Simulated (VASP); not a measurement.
**BC4: single point with PBE**

BC4, a sheet with vacuum:

```
CELL_PARAMETERS angstrom
3.00607 0.00000 0.00000
0.00000 3.16401 0.00000
0.00000 0.00000 26.28441
ATOMIC_POSITIONS crystal
B 0.00000 0.50000 0.30436
C 0.74719 0.00000 0.33336
C 0.25281 0.00000 0.33336
C 0.25281 0.00000 0.27536
C 0.74719 0.00000 0.27536
```

The cell was generated, and may not be a known phase.

```
Program                : VASP 6.6.1
Task                   : single point
Functional             : PBE
Potentials or basis    : VASP PAW PBE potentials, release 64 (B_h, C_h)
Cutoff                 : 1000 eV
k mesh                 : 12 × 12 × 1
Occupations            : gaussian, width 0.1 eV
Spin                   : no spin polarisation
Dipole correction      : yes
Further INCAR settings : ALGO = Normal; EDIFF = 1e-06; NBANDS = 18; NELMDL = -8
```

| Quantity | Value |
| --- | --- |
| Largest force | 0.013 eV/Å |
| Band gap on the k mesh | zero (an odd number of electrons rules out a gap without spin polarisation) |

Forces on the atoms (eV/Å):
```
B    0.000  0.000  0.000
C   -0.003  0.000  0.013
C    0.003  0.000  0.013
C    0.003  0.000 -0.013
C   -0.003  0.000 -0.013
```

Levels at points of the mesh, in eV from the Fermi level:
```tsv
k point	band 5	band 6	band 7	band 8	band 9	band 10	band 11	band 12	band 13	band 14
(0.00, 0.00, 0.00)	-9.05	-8.24	-8.04	-3.16	-2.53	0.83	1.12	1.85	2.04	2.16
(0.50, 0.00, 0.00)	-7.77	-5.85	-5.77	-4.49	-0.85	-0.62	0.03	0.65	2.91	3.87
(0.00, 0.50, 0.00)	-8.59	-7.80	-7.28	-7.08	-2.63	1.81	2.80	2.98	3.98	5.06
(0.50, 0.50, 0.00)	-10.79	-8.72	-5.50	-5.45	-4.86	-1.80	4.90	4.90	5.34	6.33
```

Wall time 17 min on 1 thread of Intel(R) Xeon(R) Platinum 8259CL CPU @ 2.50GHz (Skylake/Cascade Lake), with other jobs on the host, peak memory 0.96 GiB.

Caveat: an odd number of electrons without spin polarisation forces a metal; a magnetic or distorted state may lie lower.
